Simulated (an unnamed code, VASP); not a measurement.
# Two plane-wave programs on SnSe2

```
CELL_PARAMETERS angstrom
3.79684 0.00000 0.00000
-1.89842 3.28816 0.00000
0.00000 0.00000 30.06503
ATOMIC_POSITIONS crystal
Sn 0.00000 0.00000 0.29935
Se 0.33333 0.66667 0.35211
Se 0.66667 0.33333 0.24659
```

Change from the starting cell: hydrostatic strain -1.0%.

Alike in both runs: task single point; functional r2SCAN; k mesh 12 × 12 × 1; no spin polarisation.

```csv
,VASP,unnamed code
version,VASP 6.6.1,unnamed code
potentials or method,"VASP PAW PBE potentials, release 64 (Sn_d, Se)","plane waves, PAW"
plane-wave cutoff (eV),520,500
occupations,"gaussian, width 0.01 eV",fixed
valence electrons in the cell,26,46
```

The unnamed code gave:

| Quantity | Value |
| --- | --- |
| gap on the k mesh at the Fermi level (eV) | 1.10 |
| rms of the force components (eV/Å) | 0.002 |

Estimate VASP's values.

gap on the k mesh at the Fermi level (eV): 1.11; rms of the force components (eV/Å): 0.005.

VASP's potentials were made for PBE, not for r2SCAN. Atom by atom the forces differ by 0.007 eV/Å (rms over components). VASP's potentials hold 26 valence electrons a cell and the unnamed code's 46, so a difference there can come from the potentials and not from the codes.

How long it took:

- unnamed code: 12 s of wall time on 2 threads of an AMD EPYC 7R13 (Zen 3), started by `dft run input.yaml --threads 2 --pin off --max-ram 20275MiB --backend cpu --events-out ev --progress --plain --runs-dir out`.

Each run was timed once on a host shared with other jobs, which can slow it. A time includes anything else that the run computed. The unnamed code was a development build. These times show the scale of the cost.
